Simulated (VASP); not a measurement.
# ZrH2 in VASP: notebook

Runs on ZrH2. Level: PBE. Tasks: relaxation of cell and atoms, single point.

All numbers are computed with VASP 6.6.1; they aren't measurements. Logs are shortened: lines on timing, memory, paths and dates and some standing lists are left out, and cuts for length are marked.

## 1. The cell of the first run

The structure is tetragonal, space group P4_2/mmc (No. 131). Conventional cell: a = 3.696 Å, b = 3.696 Å, c = 6.460 Å, α = 90.00°, β = 90.00°, γ = 90.00°. Zr (site symmetry -4m2) has 4 H at 1.91 Å within 2.5 Å. Within 2.2 Å of H (site symmetry m2m) lie 2 H at 1.65 to 2.05 Å and 2 Zr at 1.91 Å.

## 2. Relaxation of cell and atoms, PBE

INCAR reads:

```
PREC     = Accurate       # precision mode
ENCUT    = 500            # plane-wave cutoff, eV
EDIFF    = 1E-7           # SCF threshold, eV
ISMEAR   = 0              # smearing method
SIGMA    = 0.1            # smearing width, eV
LREAL    = F              # projectors in reciprocal space
LASPH    = T              # aspherical terms in the spheres
NELM     = 120            # most SCF steps
ALGO     = Normal         # electronic algorithm
ISIF     = 3              # what is computed and relaxed
LWAVE    = F              # write WAVECAR
LCHARG   = F              # write CHGCAR
GGA      = PE             # functional
IBRION   = 2              # ionic algorithm
NSW      = 100            # ionic steps
EDIFFG   = -0.01          # ionic threshold
GGA_COMPAT= F            
NELMIN   = 4
```

KPOINTS reads:

```
regular mesh
0
Gamma
  10 10 6
```

POSCAR reads:

```
ZrH2
1.0
    3.6955728524      0.0000000000      0.0000000000
    0.0000000000      3.6955728524      0.0000000000
    0.0000000000      0.0000000000      6.4595534493
Zr H
2 4
Direct
    0.5000000000      0.5000000000      0.2500000000
    0.5000000000      0.5000000000      0.7500000000
    0.7773924109      0.5000000000      0.5000000000
    0.2226075891      0.5000000000      0.5000000000
    0.5000000000      0.7773924109      0.0000000000
    0.5000000000      0.2226075891      0.0000000000
```

Potentials or basis: VASP PAW PBE potentials, release 64 (Zr_sv, H).

Run with:

```console
$ cat potpaw_PBE.64/Zr_sv/POTCAR potpaw_PBE.64/H/POTCAR > POTCAR
$ mpirun -np 1 vasp_std > vasp.out
```

OUTCAR:

```text
PREC = Accurate
   ENCUT = 500
   EDIFF = 1E-7
   ISMEAR = 0
   LREAL = F
   LASPH = T
   NELM = 120
   ISIF = 3
   GGA = PE
   IBRION = 2
   NSW = 100
   EDIFFG = -0.01
   NELMIN = 4

 ion  position               nearest neighbor table
   1  0.500  0.500  0.250-   3 1.91   4 1.91   5 1.91   6 1.91   2 3.23   2 3.23
   2  0.500  0.500  0.750-   3 1.91   4 1.91   5 1.91   6 1.91   1 3.23   1 3.23
   3  0.777  0.500  0.500-   1 1.91   2 1.91
   4  0.223  0.500  0.500-   1 1.91   2 1.91
   5  0.500  0.777  0.000-   1 1.91   2 1.91
   6  0.500  0.223  0.000-   1 1.91   2 1.91

  LATTYP: Found a simple tetragonal cell.
 ALAT       =     3.6955728524
 C/A-ratio  =     1.7479166850

  Lattice vectors:

 A1 = (   3.6955728524,   0.0000000000,   0.0000000000)
 A2 = (   0.0000000000,   3.6955728524,   0.0000000000)
 A3 = (   0.0000000000,   0.0000000000,   6.4595534493)

Analysis of symmetry for initial positions (statically):
=====================================================================
 Subroutine PRICEL returns:
 Original cell was already a primitive cell.

 Routine SETGRP: Setting up the symmetry group for a
 simple tetragonal supercell.

 Subroutine GETGRP returns: Found 16 space group operations
 (whereof  8 operations were pure point group operations)
 out of a pool of 16 trial point group operations.

The static configuration has the point symmetry D_2h.
 The point group associated with its full space group is D_4h.

Analysis of symmetry for dynamics (positions and initial velocities):
=====================================================================
 Subroutine PRICEL returns:
 Original cell was already a primitive cell.

 Routine SETGRP: Setting up the symmetry group for a
 simple tetragonal supercell.

 Subroutine GETGRP returns: Found 16 space group operations
 (whereof  8 operations were pure point group operations)
 out of a pool of 16 trial point group operations.

The dynamic configuration has the point symmetry D_2h.
 The point group associated with its full space group is D_4h.

 Subroutine INISYM returns: Found 16 space group operations
 (whereof  8 operations are pure point group operations),
 and found     1 'primitive' translations

----------------------------------------------------------------------------------------

                                     Primitive cell

  volume of cell :      88.2198

  direct lattice vectors                    reciprocal lattice vectors
     3.695572852  0.000000000  0.000000000     0.270594043  0.000000000  0.000000000
     0.000000000  3.695572852  0.000000000     0.000000000  0.270594043  0.000000000
     0.000000000  0.000000000  6.459553449     0.000000000  0.000000000  0.154809463

  length of vectors
     3.695572852  3.695572852  6.459553449     0.270594043  0.270594043  0.154809463

  position of ions in fractional coordinates (direct lattice)
     0.500000000  0.500000000  0.250000000
     0.500000000  0.500000000  0.750000000
     0.777392411  0.500000000  0.500000000
     0.222607589  0.500000000  0.500000000
     0.500000000  0.777392411  0.000000000
     0.500000000  0.222607589  0.000000000

  ion indices of the primitive-cell ions
   primitive index   ion index
                 1           1
                 2           2
                 3           3
                 4           4
                 5           5
                 6           6

----------------------------------------------------------------------------------------

 KPOINTS: regular mesh

Automatic generation of k-mesh.
 Grid dimensions read from file:
 generate k-points for:   10   10    6

 Generating k-lattice:

  Cartesian coordinates                     Fractional coordinates (reciprocal lattice)
     0.027059404  0.000000000  0.000000000     0.100000000  0.000000000  0.000000000
     0.000000000  0.027059404  0.000000000     0.000000000  0.100000000  0.000000000
     0.000000000  0.000000000  0.025801577     0.000000000  0.000000000  0.166666667

  Length of vectors
     0.027059404  0.027059404  0.025801577

  Shift w.r.t. Gamma in fractional coordinates (k-lattice)
     0.000000000  0.000000000  0.000000000

 Subroutine IBZKPT returns following result:
 ===========================================

 Found     84 irreducible k-points:

 Following reciprocal coordinates:
            Coordinates               Weight
  0.000000  0.000000  0.000000      1.000000
  0.100000  0.000000  0.000000      4.000000
  0.200000  0.000000  0.000000      4.000000
  0.300000  0.000000  0.000000      4.000000
  0.400000  0.000000  0.000000      4.000000
  0.500000  0.000000  0.000000      2.000000
[... 16 lines left out ...]
  0.100000  0.000000  0.166667      8.000000
  0.200000  0.000000  0.166667      8.000000
 [... further k-points ...]
   k-points           NKPTS =     84   k-points in BZ     NKDIM =     84   number of bands    NBANDS=     18
   number of dos      NEDOS =    301   number of ions     NIONS =      6
   total plane-waves  NPLWV =  37632
   dimension x,y,z NGX =    28 NGY =   28 NGZ =   48
   dimension x,y,z NGXF=    56 NGYF=   56 NGZF=   96
   ions per type =               2   4
   NGX,Y,Z   is equivalent  to a cutoff of  12.60, 12.60, 12.35 a.u.
   NGXF,Y,Z  is equivalent  to a cutoff of  25.19, 25.19, 24.71 a.u.
 SYSTEM =  unknown system
   PREC   = accura    normal or accurate (medium, high low for compatibility)
   ISTART =      0    job   : 0-new  1-cont  2-samecut
   ICHARG =      2    charge: 1-file 2-atom 10-const
   ISPIN  =      1    spin polarized calculation?
   LNONCOLLINEAR =      F non collinear calculations
   LSORBIT =      F    spin-orbit coupling
   LASPH  =      T    aspherical Exc in radial PAW
   ENCUT  =  500.0 eV  36.75 Ry    6.06 a.u.   6.74  6.74 11.78*2*pi/ulx,y,z
   NELM   =    120;   NELMIN=  4; NELMDL= -5     # of ELM steps
   EDIFF  = 0.1E-06   stopping-criterion for ELM
   LREAL  =      F    real-space projection
   EDIFFG = -.1E-01   stopping-criterion for IOM
   NSW    =    100    number of steps for IOM
   IBRION =      2    ionic relax: 0-MD 1-quasi-New 2-CG
   NFREE  =      1    steps in history (QN), initial steepest desc. (CG)
   ISIF   =      3    stress and relaxation
   ISYM   =      2    0-nonsym 1-usesym 2-fastsym
   POTIM  = 0.5000    time-step for ionic-motion
   TEBEG  =    0.0;   TEEND  =   0.0 temperature during run
   PSTRESS=    0.0 pullay stress
   NELECT =      28.0000    total number of electrons
   NUPDOWN=      -1.0000    fix difference up-down
   EMIN   =  10.00;   EMAX   =-10.00  energy-range for DOS
   EFERMI =   0.00;   METHOD = LEGACY
   ISMEAR =     0;   SIGMA  =   0.10  broadening in eV -4-tet -1-fermi 0-gaus
   EFERMI_NEDOS =   21; number of points for ismear=-14 and -15
   IALGO  =     38    algorithm
   IMIX   =      4    mixing-type and parameters
     AMIX     =   0.40;   BMIX     =  1.00
     AMIX_MAG =   1.60;   BMIX_MAG =  1.00
  volume/ion in A,a.u.               =      14.70        99.22
  Fermi-wavevector in a.u.,A,eV,Ry     =   1.116706  2.110268 16.966903  1.247032
  Thomas-Fermi vector in A             =   2.253322
   LORBIT       =      0    0 simple, 1 ext, 2 COOP (PROOUT), +10 PAW based schemes
   GGA     = PE    functional components
   LHFCALC =     F    Hartree Fock is set to
   AEXX    =    0.0000 exact exchange contribution
   IVDW    =     0    specifies the selected vdW correction
   LEPSILON=     F    determine dielectric tensor
   LRPA    =     F    only Hartree local field effects (RPA)
 conjugate gradient relaxation of ions
 non-spin polarized calculation
 Gauss-broadening in eV      SIGMA  =   0.10
  energy-cutoff  :      500.00
  volume of cell :       88.22
 maximum number of plane-waves:      2264
 NGX is ok and might be reduce to    28
   NGX = 13   NGY = 13   NGZ = 23

--------------------------------------- Ionic step        1  -------------------------------------------

 number of electron      27.9999997 magnetization

 Free energy of the ion-electron system (eV)
  ---------------------------------------------------
  ext. energy  EPLUGINS =         0.00000000
  ---------------------------------------------------
  free energy    TOTEN  =       -28.03984410 eV

  energy without entropy =      -28.01557678  energy(sigma->0) =      -28.02771044

------------------------ aborting loop because EDIFF is reached ----------------------------------------

  FORCE on cell =-STRESS in cart. coord.  units (eV):
  Direction    XX          YY          ZZ          XY          YZ          ZX
  --------------------------------------------------------------------------------------
  -------------------------------------------------------------------------------------
  Total        0.0394854      0.0394854     -0.0595071      0.0000000      0.0000000      0.0000000
  in kB        0.7171022      0.7171022     -1.0807208      0.0000000      0.0000000      0.0000000
  external PRESSURE =       0.1178279 kB  Pullay stress =       0.0000000 kB
[... 145 lines left out ...]
  energy  without entropy=      -28.0157771122  energy(sigma->0) =      -28.02788373

--------------------------------------- Ionic step        5  -------------------------------------------

 number of electron      27.9999996 magnetization

 Free energy of the ion-electron system (eV)
  ---------------------------------------------------
  ext. energy  EPLUGINS =         0.00000000
  ---------------------------------------------------
  free energy    TOTEN  =       -28.04002934 eV

  energy without entropy =      -28.01580811  energy(sigma->0) =      -28.02791873

 E-fermi :   3.5957     XC(G=0):  -8.9096

 val. band max:        3.5936096559   @ k =   0.3000   0.0000   0.1667
 cond. band min:       3.6076322273   @ k =   0.5000   0.2000   0.3333
 fundamental gap:      0.0140225714
 Fermi energy:         3.5957159728

 k-point     1 :       0.0000    0.0000    0.0000
  band No.  band energies     occupation
      1     -45.5884      2.00000
      2     -45.5398      2.00000
      3     -23.7207      2.00000
      4     -23.6680      2.00000
      5     -23.6680      2.00000
      6     -23.6042      2.00000
[... 10 lines left out ...]
     17       6.0502      0.00000
     18       6.4048      0.00000
[... 466 lines left out ...]
      2     -45.5407      2.00000
      3     -23.7078      2.00000
      4     -23.6755      2.00000
      5     -23.6608      2.00000
      6     -23.6474      2.00000
[... 10 lines left out ...]
     17       5.5872      0.00000
     18       5.8108      0.00000

 [... further k-points ...]
[... 5 lines left out ...]
  --------------------------------------------------------------------------------------
  -------------------------------------------------------------------------------------
  Total        0.0089067      0.0089067      0.0426804      0.0000000      0.0000000      0.0000000
  in kB        0.1615533      0.1615533      0.7741565      0.0000000      0.0000000      0.0000000
  external PRESSURE =       0.3657544 kB  Pullay stress =       0.0000000 kB
[... 21 lines left out ...]
  FREE ENERGIE OF THE ION-ELECTRON SYSTEM (eV)
  ---------------------------------------------------
  free  energy   TOTEN  =       -28.0400293429 eV

  energy  without entropy=      -28.0158081103  energy(sigma->0) =      -28.02791873

 reached required accuracy - stopping structural energy minimisation
```

It took 3.3 min on 1 thread of AMD EPYC 9R45 (Zen 5), shared host; peak memory 0.23 GiB.

Results:

```
Free energy                           : -28.0400 eV
Relaxed volume                        : 14.72 Å³/atom
Relaxed cell                          : a = 3.701 Å, b = 3.701 Å, c = 6.448 Å, α = 90.00°, β = 90.00°, γ = 90.00°
Space group after relaxing (to 0.1 Å) : P4_2/mmc (No. 131)
Energy gained by relaxing             : 0.0 meV/atom
Ionic steps                           : 5
Pressure after relaxing               : 0.0 GPa
Largest force after relaxing          : 0.007 eV/Å
Band gap on the k mesh                : zero (bands 14 and 15 overlap by 0.89 eV)
```

Forces on the atoms (eV/Å):
```
Zr   0.000  0.000  0.000
Zr   0.000  0.000  0.000
H    0.007  0.000  0.000
H   -0.007  0.000  0.000
H    0.000  0.007  0.000
H    0.000 -0.007  0.000
```

The path:
```tsv
step	energy change (eV)	largest force (eV/Å)	pressure (GPa)	volume (Å³)
1	0.0000	0.0111	0.01	88.22
2	-0.0001	0.0115	0.03	88.23
3	-0.0001	0.0122	0.07	88.26
4	-0.0001	0.0125	0.08	88.27
5	-0.0002	0.0070	0.04	88.33
```

Final structure:
```cif
data_structure
_symmetry_space_group_name_H-M 'P 1'
_symmetry_Int_Tables_number 1
_cell_length_a 3.7011
_cell_length_b 3.7011
_cell_length_c 6.4482
_cell_angle_alpha 90.000
_cell_angle_beta 90.000
_cell_angle_gamma 90.000
_cell_volume 88.33
loop_
_atom_site_label
_atom_site_type_symbol
_atom_site_fract_x
_atom_site_fract_y
_atom_site_fract_z
_atom_site_occupancy
Zr1 Zr 0.50000 0.50000 0.25000 1
Zr2 Zr 0.50000 0.50000 0.75000 1
H1 H 0.77812 0.50000 0.50000 1
H2 H 0.22188 0.50000 0.50000 1
H3 H 0.50000 0.77812 0.00000 1
H4 H 0.50000 0.22188 0.00000 1
```

## 3. Single point, PBE

This run uses another cell than the first one, of 13.21 Å³/atom.

INCAR reads:

```
SYSTEM = ZrH2
PREC = Accurate ; ENCUT = 520
EDIFF = 1E-6 ; ISMEAR = 0
SIGMA = 0.1 ; LREAL = .False.
LASPH = .True. ; NELM = 80
ALGO = Normal ; ISIF = 2
LWAVE = .False. ; LCHARG = .True.
GGA = PE ; LELF = .True.
LVHAR = .True. ; NBANDS = 23
```

KPOINTS reads:

```
regular mesh
0
Gamma
  4 4 4
  0 0 0
```

POSCAR reads:

```
ZrH2
1.0
    4.0589902000      0.0000000000      0.0000000000
    0.0000000000      4.0589902000      0.0000000000
    0.0000000000      0.0000000000      4.8099428500
Zr H
2 4
Direct
    0.5000000000      0.5000000000      0.5481976500
    0.5000000000      0.5000000000      0.0481976500
    0.8396427100      0.5000000000      0.8007508700
    0.1603572900      0.5000000000      0.8007508700
    0.5000000000      0.8396427100      0.3007508700
    0.5000000000      0.1603572900      0.3007508700
```

Potentials or basis: VASP PAW PBE potentials, release 64 (Zr_sv, H).

Run with:

```console
$ cat potpaw_PBE.64/Zr_sv/POTCAR potpaw_PBE.64/H/POTCAR > POTCAR
$ mpirun -np 1 vasp_std > vasp.out
```

Wall time 25 s (1 thread of AMD EPYC 7R13 (Zen 3), shared host); peak memory 0.16 GiB.

The run converged. Its results:

```yaml
Free_energy: -25.1974 eV
Pressure: 22.8 GPa
Largest_force: 0.917 eV/Å
Band_gap_on_the_k_mesh: zero (bands 14 and 15 overlap by 1.79 eV)
```

Forces on the atoms (eV/Å):
```
Zr   0.000  0.000  0.203
Zr   0.000  0.000  0.203
H    0.911  0.000 -0.102
H   -0.911  0.000 -0.102
H    0.000  0.911 -0.102
H    0.000 -0.911 -0.102
```

Stress tensor (GPa, compression positive):
```
 9.59  0.00  0.00
 0.00  9.59  0.00
 0.00  0.00 49.22
```

Levels at points of the mesh, in eV from the Fermi level:
| k point | band 12 | band 13 | band 14 | band 15 | band 16 | band 17 |
| --- | --- | --- | --- | --- | --- | --- |
| (0.00, 0.00, 0.00) | -4.01 | -2.26 | 1.13 | 1.20 | 1.32 | 1.53 |
| (0.50, 0.00, 0.00) | -2.85 | -1.51 | -0.54 | 0.33 | 1.60 | 2.22 |
| (0.50, 0.50, 0.00) | -1.50 | -0.99 | -0.66 | -0.66 | 0.21 | 2.26 |
| (0.00, 0.00, 0.50) | -2.72 | -1.01 | -1.01 | 0.94 | 0.94 | 2.27 |
| (0.50, 0.00, 0.50) | -1.37 | -0.92 | -0.49 | 1.16 | 1.38 | 1.51 |
| (0.50, 0.50, 0.50) | -1.03 | -0.21 | -0.21 | -0.15 | -0.15 | 2.96 |

Caveat: the k points lie up to 0.39 Å⁻¹ apart, too coarse for converged energies and pressures of a metal.
